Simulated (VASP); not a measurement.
# MnSi (P2_13) in VASP: single point with LDA

Aim: the single point of MnSi with LDA.

All numbers are computed with VASP 6.6.1; they aren't measurements. Logs are shortened: lines on timing, memory, paths and dates and some standing lists are left out, and cuts for length are marked.

## Step 1: The cell of the first run

It takes space group P2_13 (No. 198, cubic). Conventional cell: a = 4.420 Å, b = 4.420 Å, c = 4.420 Å, α = 90.00°, β = 90.00°, γ = 90.00°. Mn (site symmetry 3) has 7 Si at 2.24 to 2.46 Å and 6 Mn at 2.71 Å within 3.0 Å. Si (site symmetry 3) has 7 Mn at 2.24 to 2.46 Å and 6 Si at 2.73 Å within 3.0 Å.

## Step 2: Single point, LDA

Contents of INCAR:

```
SYSTEM = MnSi
PREC = Accurate
ENCUT = 500
EDIFF = 1E-6
ISMEAR = 0
SIGMA = 0.05
LREAL = .FALSE.
LASPH = .TRUE.
NELM = 120
ALGO = Normal
ISIF = 2
LWAVE = .FALSE.
LCHARG = .FALSE.
NBANDS = 44
GGA_COMPAT = .FALSE.
```

Contents of KPOINTS:

```
regular mesh
0
G
  8 8 8
  0 0 0
```

Contents of POSCAR:

```
MnSi
1.0
    4.4197526252      0.0000000000      0.0000000000
    0.0000000000      4.4197526252      0.0000000000
    0.0000000000      0.0000000000      4.4197526252
Mn Si
4 4
Direct
    0.1376424807      0.1376424807      0.1376424807
    0.3623575193      0.8623575193      0.6376424807
    0.6376424807      0.3623575193      0.8623575193
    0.8623575193      0.6376424807      0.3623575193
    0.8455907715      0.8455907715      0.8455907715
    0.6544092285      0.1544092285      0.3455907715
    0.3455907715      0.6544092285      0.1544092285
    0.1544092285      0.3455907715      0.6544092285
```

Potentials or basis: VASP PAW LDA potentials, release 64 (Mn_pv, Si).

Started as:

```
$ cat potpaw_LDA.64/Mn_pv/POTCAR potpaw_LDA.64/Si/POTCAR > POTCAR
$ mpirun -np 1 vasp_std > vasp.out
```

OUTCAR:

```text
SYSTEM = MnSi
   PREC = Accurate
   ENCUT = 500
   EDIFF = 1E-6
   ISMEAR = 0
   LREAL = .FALSE.
   LASPH = .TRUE.
   NELM = 120
   ISIF = 2

 ion  position               nearest neighbor table
   1  0.138  0.138  0.138-   5 2.24   6 2.33   7 2.33   8 2.33   7 2.46   8 2.46   6 2.46   3 2.71
                             4 2.71   2 2.71   2 2.71   4 2.71   3 2.71
   2  0.362  0.862  0.638-   6 2.24   5 2.33   7 2.33   8 2.33   7 2.46   8 2.46   5 2.46   1 2.71
                             1 2.71   3 2.71   3 2.71   4 2.71   4 2.71
   3  0.638  0.362  0.862-   7 2.24   6 2.33   5 2.33   8 2.33   8 2.46   6 2.46   5 2.46   1 2.71
                             4 2.71   2 2.71   2 2.71   4 2.71   1 2.71
   4  0.862  0.638  0.362-   8 2.24   6 2.33   7 2.33   5 2.33   6 2.46   5 2.46   7 2.46   1 2.71
                             3 2.71   2 2.71   1 2.71   2 2.71   3 2.71
   5  0.846  0.846  0.846-   1 2.24   2 2.33   3 2.33   4 2.33   3 2.46   4 2.46   2 2.46   6 2.73
                             7 2.73   8 2.73   6 2.73   8 2.73   7 2.73
   6  0.654  0.154  0.346-   2 2.24   1 2.33   3 2.33   4 2.33   3 2.46   4 2.46   1 2.46   8 2.73
                             5 2.73   5 2.73   7 2.73   7 2.73   8 2.73
   7  0.346  0.654  0.154-   3 2.24   2 2.33   1 2.33   4 2.33   4 2.46   2 2.46   1 2.46   8 2.73
                             5 2.73   8 2.73   6 2.73   6 2.73   5 2.73
   8  0.154  0.346  0.654-   4 2.24   2 2.33   3 2.33   1 2.33   2 2.46   1 2.46   3 2.46   7 2.73
                             5 2.73   7 2.73   5 2.73   6 2.73   6 2.73

  LATTYP: Found a simple cubic cell.
 ALAT       =     4.4197526252

  Lattice vectors:

 A1 = (   4.4197526252,   0.0000000000,   0.0000000000)
 A2 = (   0.0000000000,   4.4197526252,   0.0000000000)
 A3 = (   0.0000000000,   0.0000000000,   4.4197526252)

Analysis of symmetry for initial positions (statically):
=====================================================================
 Subroutine PRICEL returns:
 Original cell was already a primitive cell.

 Routine SETGRP: Setting up the symmetry group for a
 simple cubic supercell.

 Subroutine GETGRP returns: Found 12 space group operations
 (whereof  3 operations were pure point group operations)
 out of a pool of 48 trial point group operations.

The static configuration has the point symmetry C_3 .
 The point group associated with its full space group is T   .

Analysis of symmetry for dynamics (positions and initial velocities):
=====================================================================
 Subroutine PRICEL returns:
 Original cell was already a primitive cell.

 Routine SETGRP: Setting up the symmetry group for a
 simple cubic supercell.

 Subroutine GETGRP returns: Found 12 space group operations
 (whereof  3 operations were pure point group operations)
 out of a pool of 48 trial point group operations.

The dynamic configuration has the point symmetry C_3 .
 The point group associated with its full space group is T   .

 Subroutine INISYM returns: Found 12 space group operations
 (whereof  3 operations are pure point group operations),
 and found     1 'primitive' translations

----------------------------------------------------------------------------------------

                                     Primitive cell

  volume of cell :      86.3364

  direct lattice vectors                    reciprocal lattice vectors
     4.419752625  0.000000000  0.000000000     0.226257007  0.000000000  0.000000000
     0.000000000  4.419752625  0.000000000     0.000000000  0.226257007  0.000000000
     0.000000000  0.000000000  4.419752625     0.000000000  0.000000000  0.226257007

  length of vectors
     4.419752625  4.419752625  4.419752625     0.226257007  0.226257007  0.226257007

  position of ions in fractional coordinates (direct lattice)
     0.137642481  0.137642481  0.137642481
     0.362357519  0.862357519  0.637642481
     0.637642481  0.362357519  0.862357519
     0.862357519  0.637642481  0.362357519
     0.845590771  0.845590771  0.845590771
     0.654409229  0.154409229  0.345590771
     0.345590771  0.654409229  0.154409229
     0.154409229  0.345590771  0.654409229

  ion indices of the primitive-cell ions
   primitive index   ion index
                 1           1
                 2           2
                 3           3
                 4           4
                 5           5
                 6           6
                 7           7
                 8           8

----------------------------------------------------------------------------------------

 KPOINTS: regular mesh

Automatic generation of k-mesh.
 Grid dimensions read from file:
 generate k-points for:    8    8    8

 Generating k-lattice:

  Cartesian coordinates                     Fractional coordinates (reciprocal lattice)
     0.028282126  0.000000000  0.000000000     0.125000000  0.000000000  0.000000000
     0.000000000  0.028282126  0.000000000     0.000000000  0.125000000  0.000000000
     0.000000000  0.000000000  0.028282126     0.000000000  0.000000000  0.125000000

  Length of vectors
     0.028282126  0.028282126  0.028282126

  Shift w.r.t. Gamma in fractional coordinates (k-lattice)
     0.000000000  0.000000000  0.000000000

 Subroutine IBZKPT returns following result:
 ===========================================

 Found     45 irreducible k-points:

 Following reciprocal coordinates:
            Coordinates               Weight
  0.000000  0.000000  0.000000      1.000000
  0.125000  0.000000  0.000000      6.000000
  0.250000  0.000000  0.000000      6.000000
  0.375000  0.000000  0.000000      6.000000
  0.500000  0.000000  0.000000      3.000000
  0.125000  0.125000  0.000000     12.000000
[... 16 lines left out ...]
  0.250000  0.125000  0.125000     24.000000
  0.375000  0.125000  0.125000     24.000000
 [... further k-points ...]
   k-points           NKPTS =     45   k-points in BZ     NKDIM =     45   number of bands    NBANDS=     44
   number of dos      NEDOS =    301   number of ions     NIONS =      8
   total plane-waves  NPLWV =  32768
   dimension x,y,z NGX =    32 NGY =   32 NGZ =   32
   dimension x,y,z NGXF=    64 NGYF=   64 NGZF=   64
   ions per type =               4   4
   NGX,Y,Z   is equivalent  to a cutoff of  12.04, 12.04, 12.04 a.u.
   NGXF,Y,Z  is equivalent  to a cutoff of  24.07, 24.07, 24.07 a.u.
 SYSTEM =  MnSi
   PREC   = accura    normal or accurate (medium, high low for compatibility)
   ISTART =      0    job   : 0-new  1-cont  2-samecut
   ICHARG =      2    charge: 1-file 2-atom 10-const
   ISPIN  =      1    spin polarized calculation?
   LNONCOLLINEAR =      F non collinear calculations
   LSORBIT =      F    spin-orbit coupling
   LASPH  =      T    aspherical Exc in radial PAW
   ENCUT  =  500.0 eV  36.75 Ry    6.06 a.u.   8.06  8.06  8.06*2*pi/ulx,y,z
   NELM   =    120;   NELMIN=  2; NELMDL= -5     # of ELM steps
   EDIFF  = 0.1E-05   stopping-criterion for ELM
   LREAL  =      F    real-space projection
   EDIFFG = 0.1E-04   stopping-criterion for IOM
   NSW    =      0    number of steps for IOM
   IBRION =     -1    ionic relax: 0-MD 1-quasi-New 2-CG
   NFREE  =      0    steps in history (QN), initial steepest desc. (CG)
   ISIF   =      2    stress and relaxation
   ISYM   =      2    0-nonsym 1-usesym 2-fastsym
   POTIM  = 0.5000    time-step for ionic-motion
   TEBEG  =    0.0;   TEEND  =   0.0 temperature during run
   PSTRESS=    0.0 pullay stress
   NELECT =      68.0000    total number of electrons
   NUPDOWN=      -1.0000    fix difference up-down
   EMIN   =  10.00;   EMAX   =-10.00  energy-range for DOS
   EFERMI =   0.00;   METHOD = LEGACY
   ISMEAR =     0;   SIGMA  =   0.05  broadening in eV -4-tet -1-fermi 0-gaus
   EFERMI_NEDOS =   21; number of points for ismear=-14 and -15
   IALGO  =     38    algorithm
   IMIX   =      4    mixing-type and parameters
     AMIX     =   0.40;   BMIX     =  1.00
     AMIX_MAG =   1.60;   BMIX_MAG =  1.00
  volume/ion in A,a.u.               =      10.79        72.83
  Fermi-wavevector in a.u.,A,eV,Ry     =   1.511866  2.857012 31.099346  2.285737
  Thomas-Fermi vector in A             =   2.621866
   LORBIT       =      0    0 simple, 1 ext, 2 COOP (PROOUT), +10 PAW based schemes
   GGA     = CA    functional components
   LHFCALC =     F    Hartree Fock is set to
   AEXX    =    0.0000 exact exchange contribution
   IVDW    =     0    specifies the selected vdW correction
   LEPSILON=     F    determine dielectric tensor
   LRPA    =     F    only Hartree local field effects (RPA)
 non-spin polarized calculation
 Gauss-broadening in eV      SIGMA  =   0.05
  energy-cutoff  :      500.00
  volume of cell :       86.34
 maximum number of plane-waves:      2272
   NGX = 17   NGY = 17   NGZ = 17

 number of electron      67.9999960 magnetization

 Free energy of the ion-electron system (eV)
  ---------------------------------------------------
  ext. energy  EPLUGINS =         0.00000000
  ---------------------------------------------------
  free energy    TOTEN  =       -68.75962084 eV

  energy without entropy =      -68.74859602  energy(sigma->0) =      -68.75410843

 E-fermi :  11.8699     XC(G=0): -13.3683

 val. band max:       11.8640489818   @ k =   0.1250   0.1250   0.1250
 cond. band min:      11.8747056499   @ k =   0.2500   0.0000   0.0000
 fundamental gap:      0.0106566681
 Fermi energy:        11.8698910788

 k-point     1 :       0.0000    0.0000    0.0000
  band No.  band energies     occupation
      1     -35.4992      2.00000
      2     -35.4992      2.00000
      3     -35.4992      2.00000
      4     -35.4520      2.00000
      5     -35.4520      2.00000
      6     -35.4520      2.00000
[... 36 lines left out ...]
     43      16.1698      0.00000
     44      16.1698      0.00000

 k-point     2 :       0.1250    0.0000    0.0000
  band No.  band energies     occupation
      1     -35.5145      2.00000
      2     -35.5031      2.00000
      3     -35.4819      2.00000
      4     -35.4649      2.00000
      5     -35.4555      2.00000
      6     -35.4333      2.00000
[... 1026 lines left out ...]
 k-point    24 :       0.3750    0.1250    0.1250
  band No.  band energies     occupation
      1     -35.5300      2.00000
      2     -35.5190      2.00000
      3     -35.4785      2.00000
      4     -35.4641      2.00000
      5     -35.4462      2.00000
      6     -35.4156      2.00000
[... 36 lines left out ...]
     43      16.1066      0.00000
     44      16.4422      0.00000

 [... further k-points ...]

------------------------ aborting loop because EDIFF is reached ----------------------------------------

  FORCE on cell =-STRESS in cart. coord.  units (eV):
  Direction    XX          YY          ZZ          XY          YZ          ZX
  --------------------------------------------------------------------------------------
  -------------------------------------------------------------------------------------
  Total        0.1868957      0.1868957      0.1868957     -0.0000000     -0.0000000      0.0000000
  in kB        3.4682956      3.4682956      3.4682956     -0.0000000     -0.0000000      0.0000000
  external PRESSURE =       3.4682956 kB  Pullay stress =       0.0000000 kB

 VOLUME and BASIS-vectors are now :
 -----------------------------------------------------------------------------
  energy-cutoff  :      500.00
  volume of cell :       86.34
      direct lattice vectors                 reciprocal lattice vectors
     4.419752625  0.000000000  0.000000000     0.226257007  0.000000000  0.000000000
     0.000000000  4.419752625  0.000000000     0.000000000  0.226257007  0.000000000
     0.000000000  0.000000000  4.419752625     0.000000000  0.000000000  0.226257007

 POSITION                                       TOTAL-FORCE (eV/Angst)
 -----------------------------------------------------------------------------------
      0.60835      0.60835      0.60835         0.011368      0.011368      0.011368
      1.60153      3.81141      2.81822        -0.011368     -0.011368      0.011368
      2.81822      1.60153      3.81141         0.011368     -0.011368     -0.011368
      3.81141      2.81822      1.60153        -0.011368      0.011368     -0.011368
      3.73730      3.73730      3.73730         0.000368      0.000368      0.000368
      2.89233      0.68245      1.52743        -0.000368     -0.000368      0.000368
      1.52743      2.89233      0.68245         0.000368     -0.000368     -0.000368
      0.68245      1.52743      2.89233        -0.000368      0.000368     -0.000368
 -----------------------------------------------------------------------------------
    total drift:                                0.000001      0.000000      0.000000

  FREE ENERGIE OF THE ION-ELECTRON SYSTEM (eV)
  ---------------------------------------------------
  free  energy   TOTEN  =       -68.7596208359 eV

  energy  without entropy=      -68.7485960191  energy(sigma->0) =      -68.75410843
```

Run time: 71 s. Hardware: 1 thread of Intel Xeon (Emerald Rapids), shared host; peak memory 0.23 GiB.

What came out:

- Free energy: -68.7596 eV
- Pressure: 0.3 GPa
- Largest force: 0.020 eV/Å
- Band gap on the k mesh: zero (bands 34 and 35 overlap by 0.51 eV)

Forces on the atoms (eV/Å):
```
Mn   0.011  0.011  0.011
Mn  -0.011 -0.011  0.011
Mn   0.011 -0.011 -0.011
Mn  -0.011  0.011 -0.011
Si   0.000  0.000  0.000
Si   0.000  0.000  0.000
Si   0.000  0.000  0.000
Si   0.000  0.000  0.000
```

Levels at points of the mesh, in eV from the Fermi level:
```csv
k point,band 30,band 31,band 32,band 33,band 34,band 35,band 36,band 37,band 38,band 39
"(0.00, 0.00, 0.00)",-1.70,-1.70,0.23,0.23,0.23,0.40,0.40,1.36,1.36,1.36
"(0.50, 0.00, 0.00)",-1.57,-0.85,-0.85,0.03,0.03,0.50,0.50,0.78,0.78,2.41
"(0.50, 0.50, 0.00)",-1.06,-0.91,-0.91,-0.62,-0.62,0.05,0.05,1.28,1.28,1.87
"(0.50, 0.50, 0.50)",-0.43,-0.43,-0.43,-0.15,-0.15,-0.15,-0.15,1.09,1.09,1.09
```

Caveat: the run has no spin polarisation. Spin polarisation is off, so any magnetic state and its effect on volume and gap are missing.
